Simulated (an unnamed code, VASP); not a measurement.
# Two plane-wave programs on Al3Bi2O

```
Al Bi O
1.0
     2.81405    1.62469    4.79656
    -2.81405    1.62469    4.79656
     0.00000   -3.24938    4.79656
Al Bi O
3 2 1
Direct
  0.80765 0.33835 0.80765
  0.80765 0.80765 0.33835
  0.33835 0.80765 0.80765
  0.43086 0.43086 0.43086
  0.17571 0.17571 0.17571
  0.93824 0.93824 0.93824
```

Alike in both runs: functional PBE; k mesh 4 × 4 × 4; occupations gaussian, width 0.2 eV; no spin polarisation.

The unnamed code relaxed the structure, and its values are those at the end. VASP's run is a single point on that final structure, the one shown.

|  | VASP | unnamed code |
| --- | --- | --- |
| version | VASP 6.6.1 | unnamed code |
| potentials or method | VASP PAW PBE potentials, release 64 (Al, Bi_d, O) | scalar-relativistic, plane waves, PAW |
| plane-wave cutoff (eV) | 520 | 420 |
| valence electrons in the cell | 45 | 45 |

|  | VASP | unnamed code | unnamed code less VASP |
| --- | --- | --- | --- |
| gap on the k mesh at the Fermi level (eV) | none | none | - |
| pressure (GPa) | 0.3 | 0.4 | +0.05 |
| rms of the force components (eV/Å) | 0.006 | 0.004 | -0.0023 |

A gap of «none» marks a metal or a gap that the smearing closes.

Neither program's run includes spin-orbit coupling.

Cost of the runs:

- unnamed code: 50 s of wall time on 1 thread of an Arm Neoverse V1, started by `dft run input.yaml --threads 1 --pin off --max-ram 2560MiB --backend cpu --events-out ev --progress --plain --runs-dir out`.

Each run was timed once on a host shared with other jobs, which can slow it. The unnamed code's time covers its whole relaxation, of 9 steps. The unnamed code was a development build. These times show the scale of the cost.
